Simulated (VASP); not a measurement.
Write the native input for VASP 6.6.1 that does the following.

```
Task                   : single point
Functional             : LDA
Potentials or basis    : VASP PAW LDA potentials, release 64 (Se)
Cutoff                 : 520 eV
k mesh                 : 8 × 8 × 6
Occupations            : fermi-dirac, width 0.03 eV
Spin                   : no spin polarisation
Dipole correction      : no
Further INCAR settings : ALGO = Normal; EDIFF = 1e-07; NBANDS = 16
```

The structure of Se lies in POSCAR:

```
Se
1.0
    4.4405868471      0.0000000000      0.0000000000
   -2.2202934236      3.8456610173      0.0000000000
    0.0000000000      0.0000000000      5.0465226839
Se
3
Direct
    0.2170000000      0.0000000000      0.1666666667
    0.0000000000      0.2170000000      0.8333333333
    0.7830000000      0.7830000000      0.5000000000
```

The input as run:

INCAR

```
PREC = Accurate
ENCUT = 520
EDIFF = 1E-7
ISMEAR = -1
SIGMA = 0.03
LREAL = F
LASPH = T
NELM = 60
ALGO = Normal
ISIF = 2
LWAVE = F
LCHARG = F
NBANDS = 16
```

KPOINTS

```
Automatic mesh
0
Gamma
  8 8 6
```

Potentials or basis: VASP PAW LDA potentials, release 64 (Se).

Launch:

```console
$ cat potpaw_LDA.64/Se/POTCAR > POTCAR
$ mpirun -np 1 vasp_std > vasp.out
```

Results of the run:

The pressure is -1.7 GPa. The largest force is 0.313 eV/Å and the band gap on the k mesh is 0.96 eV (least direct gap 1.01 eV).

Run time: 57 s on 1 thread of Intel(R) Xeon(R) Platinum 8259CL CPU @ 2.50GHz (Skylake/Cascade Lake), on a shared host, peak memory 0.2 GiB.
